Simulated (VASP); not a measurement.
Wanted: the native input for a VASP 6.6.1 run.

* Task: single point
* Functional: PBE
* Potentials or basis: VASP PAW PBE potentials, release 64 (Al, Sc_sv, N)
* Cutoff: 520 eV
* k mesh: 4 × 4 × 5
* Occupations: gaussian, width 0.01 eV
* Spin: no spin polarisation
* Dipole correction: no
* Further INCAR settings: LREAL = Auto; ALGO = Normal; EDIFF = 1e-06; NBANDS = 58

The structure of Sc3Al5N8 lies in POSCAR:

```
Sc3Al5N8
1.0
    6.6441616598     -0.0494246918      0.0119181752
   -3.3648838686      5.7293004384     -0.0119181752
    0.0091222160     -0.0052667139      5.0648064321
Al Sc N
5 3 8
Direct
    0.3354088344      0.1645911656      0.4969622665
    0.1657920776      0.8358037786     -0.0029088152
    0.6641962214      0.3342079224     -0.0029088152
    0.6694654616      0.8305345384      0.0002487589
    0.8316678774      0.6683321226      0.4938566916
    0.1733816332      0.3266183668     -0.0100081667
    0.3345526516      0.6749238594      0.4884458347
    0.8250761406      0.1654473484      0.4884458347
    0.1761881550      0.3238118450      0.4102838485
    0.3471640205      0.1528359795      0.8724939846
    0.1536004764      0.8447042940      0.3740597792
    0.3411029902      0.6841205250      0.9106406059
    0.6552957060      0.3463995236      0.3740597792
    0.8158794750      0.1588970098      0.9106406059
    0.6776395379      0.8223604621      0.3744263804
    0.8335887410      0.6664112590      0.8772614268
```

These files were run (other wordings do the same):

INCAR

```
SYSTEM = Sc3Al5N8
ALGO = Normal
EDIFF = 1E-6
ENCUT = 520
GGA = PE
ISIF = 2
ISMEAR = 0
LASPH = .TRUE.
LCHARG = .FALSE.
LREAL = Auto
LWAVE = .FALSE.
NBANDS = 58
NELM = 60
PREC = Accurate
SIGMA = 0.01
```

KPOINTS

```
k-points
0
G
  4 4 5
  0 0 0
```

Potentials or basis: VASP PAW PBE potentials, release 64 (Al, Sc_sv, N).

The run is started by

```sh
$ cat potpaw_PBE.64/Al/POTCAR potpaw_PBE.64/Sc_sv/POTCAR potpaw_PBE.64/N/POTCAR > POTCAR
$ mpirun -np 1 vasp_std > vasp.out
```

Results of the run:

The pressure is -0.5 GPa, the largest force is 0.085 eV/Å and the band gap on the k mesh is 3.29 eV (least direct gap 3.40 eV).

Wall time 11 min on 1 thread of Intel(R) Xeon(R) Platinum 8259CL CPU @ 2.50GHz (Skylake/Cascade Lake) (shared host), peak memory 0.4 GiB.
